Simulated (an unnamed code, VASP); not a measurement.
# GeB2C3 in VASP and in the unnamed code

```
Ge B C
1.0
     3.69900    0.00000    0.00000
     0.00000    4.80487    0.00000
     0.00000    0.00000    5.67501
Ge B C
1 2 3
Direct
  0.50000 0.00000 0.00000
  0.50000 0.50000 0.86357
  0.50000 0.50000 0.13643
  0.50000 0.50000 0.38961
  0.50000 0.50000 0.61039
  0.00000 0.00000 0.00000
```

Alike in both runs: task relaxation of cell and atoms; functional PBE; k mesh 6 × 4 × 4; occupations gaussian, width 0.1 eV; no spin polarisation.

|  | VASP | unnamed code |
| --- | --- | --- |
| version | VASP 6.6.1 | unnamed code |
| potentials or method | VASP PAW PBE potentials, release 64 (Ge_d, B, C) | scalar-relativistic, plane waves, PAW |
| plane-wave cutoff (eV) | 600 | 420 |
| valence electrons in the cell | 32 | 32 |

The unnamed code gave:

```
gap on the k mesh at the Fermi level, each at its own relaxed structure (eV)  : none
relaxed volume (Å³/atom)                                                      : 16.50
relaxed length of the cell vector where the two differ most in proportion (Å) : 4.743
```

Estimate VASP's values.

gap on the k mesh at the Fermi level, each at its own relaxed structure (eV): none; relaxed volume (Å³/atom): 16.53; relaxed length of the cell vector where the two differ most in proportion (Å): 4.776.

A gap of «none» marks a metal or a gap that the smearing closes.

How long it took:

|  | VASP | unnamed code |
| --- | --- | --- |
| wall time | not given | 34 s |
| run on | 1 core | 1 thread |
| processor | Intel Xeon 8259CL | Arm Neoverse N1 |
| launch command | `mpirun -np 1 vasp_std > vasp.out` | `dft run input.yaml --threads 1 --pin off --max-ram 2560MiB --backend cpu --events-out ev --progress --plain --runs-dir out` |

Each run was timed once on a host shared with other jobs, which can slow it. The unnamed code's time covers its whole relaxation, of 4 steps. The unnamed code was a development build.
